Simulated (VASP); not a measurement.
Si3Rh: single point with PBE

Crystal: Si3Rh.

```
Si Rh
1.0
     3.83043    0.00000    0.00000
     0.00000    3.83043    0.00000
     0.00000    0.00000    3.83043
Si Rh
3 1
Direct
  0.00000 0.50000 0.50000
  0.50000 0.00000 0.50000
  0.50000 0.50000 0.00000
  0.00000 0.00000 0.00000
```

```
Program             : VASP 6.6.1
Task                : single point
Functional          : PBE
Potentials or basis : VASP PAW PBE potentials, release 64 (Si, Rh_pv)
Cutoff              : 500 eV
k mesh              : 6 × 6 × 6
Occupations         : gaussian, width 0.1 eV
Spin                : no spin polarisation
```

```json
{"Pressure": "0.6 GPa", "Band gap on the k mesh": "zero (an odd number of electrons rules out a gap without spin polarisation)"}
```

Levels at points of the mesh, in eV from the Fermi level:
```
           k point  band 9  band 10  band 11  band 12  band 13  band 14  band 15  band 16  band 17  band 18
(0.00, 0.00, 0.00)   -4.33    -2.83    -2.83    -2.83    -0.25     0.43     0.43     3.20     3.20     3.20
(0.50, 0.00, 0.00)   -2.67    -2.65    -2.14    -1.04    -1.04    -0.20     0.48     0.48     2.35     3.82
(0.50, 0.50, 0.00)   -4.13    -2.10    -2.06    -1.92    -0.91     1.41     1.41     1.62     3.30     3.30
(0.50, 0.50, 0.50)   -5.38    -5.38    -1.98    -1.98    -0.99    -0.39    -0.39    -0.39     8.72     8.72
```

Run time: 16 s on 1 thread of Intel(R) Xeon(R) Processor (Emerald Rapids) (shared host), peak memory 0.16 GiB.

Caveat: an odd number of electrons without spin polarisation forces a metal; a magnetic or distorted state may lie lower.
